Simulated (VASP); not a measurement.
Here is a VASP 6.6.1 calculation.

Contents of INCAR:

```
SYSTEM = Ru
  ALGO = Fast
  EDIFF = 1E-6
  ENCUT = 520
  GGA = PS
  ISIF = 2
  ISMEAR = 0
  LASPH = .TRUE.
  LCHARG = .TRUE.
  LELF = .TRUE.
  LREAL = .FALSE.
  LVHAR = .TRUE.
  LWAVE = .FALSE.
  NBANDS = 21
  NELM = 100
  PREC = Accurate
  SIGMA = 0.15
```

KPOINTS

```
k-points
0
G
  18 18 10
  0 0 0
```

POSCAR

```
Ru
1.0
    2.7972721434      0.0000000000      0.0000000000
   -1.3986360717      2.4225087375      0.0000000000
    0.0000000000      0.0000000000      4.2523798378
Ru
2
Direct
    0.3633848245      0.7267696491      0.2500000000
    0.6366151755      0.2732303509      0.7500000000
```

Potentials or basis: VASP PAW PBE potentials, release 64 (Ru_pv).

Run with:

```console
$ cat potpaw_PBE.64/Ru_pv/POTCAR > POTCAR
$ mpirun -np 1 vasp_std > vasp.out
```

Q: Estimate the band gap on the k mesh.

A: Zero (bands 14 and 15 overlap by 2.47 eV).

Q: What does it give for the pressure?

A: -17.7 GPa.

Q: Predict the largest force.

A: 1.558 eV/Å.

Forces in eV/Å, atoms in the order of the input:
```
Ru   0.000 -1.558  0.000
Ru   0.000  1.558  0.000
```

Caveat: the cell differs from its parent crystal (atoms displaced along a vibrational mode, the cell strained); the stress differs along the axes, from -26 to -6 GPa; the PAW data sets were made with another functional, which shifts forces and pressure a little.

Cost: the PBEsol single point behind this (2 atoms in its input) took 94 s of wall time on one MPI rank of Intel Xeon 6975P-C (Granite Rapids). The host was shared with other jobs.
